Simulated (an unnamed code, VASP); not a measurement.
**CdS in VASP and in the unnamed code**

```xyz
4
Lattice="4.0705 0.0000 0.0000 0.0000 5.7565 0.0000 0.0000 0.0000 4.0705" Properties=species:S:1:pos:R:3 pbc="T T T"
Cd    0.0000    0.0000    0.0000
Cd    2.0352    2.8782    2.0353
S     2.0352    1.4391    0.0000
S     0.0000    4.3174    2.0353
```

Alike in both runs: task single point; functional LDA; k mesh 8 × 6 × 8; occupations gaussian, width 0.02 eV; no spin polarisation.

|  | VASP | unnamed code |
| --- | --- | --- |
| version | VASP 6.6.1 | unnamed code |
| potentials or method | VASP PAW LDA potentials, release 64 (Cd, S), cutoff 500 eV | scalar-relativistic, plane waves, PAW |
| valence electrons in the cell | 36 | 52 |

|  | VASP | unnamed code | unnamed code less VASP |
| --- | --- | --- | --- |
| gap on the k mesh at the Fermi level (eV) | 0.98 | 0.95 | -0.030 |
| least direct gap on the mesh (eV) | 0.98 | 0.95 | -0.030 |
| pressure (GPa) | 0.6 | 0.0 | -0.54 |

LDA's correlation is that of Perdew and Zunger in VASP and of Perdew and Wang (1992) in the unnamed code. VASP's potentials hold 36 valence electrons a cell and the unnamed code's 52, so a difference there can come from the potentials and not from the codes.

Time and hardware:

|  | VASP | unnamed code |
| --- | --- | --- |
| wall time | not given | 8.5 s |
| run on | 1 core | 4 threads |
| processor | Intel Xeon Platinum 8259CL (Skylake/Cascade Lake) | AMD EPYC 7R43 (Zen 3) |
| launch command | `mpirun -np 1 vasp_std > vasp.out` | `dft run input.yaml --threads 4 --pin off --max-ram 12288MiB --backend cpu --events-out ev --progress --plain --runs-dir out` |

Each time is that of a single run on a host shared with other jobs, which can slow it. A time includes anything else that the run computed. The unnamed code was a development build. These times show the scale of the cost.
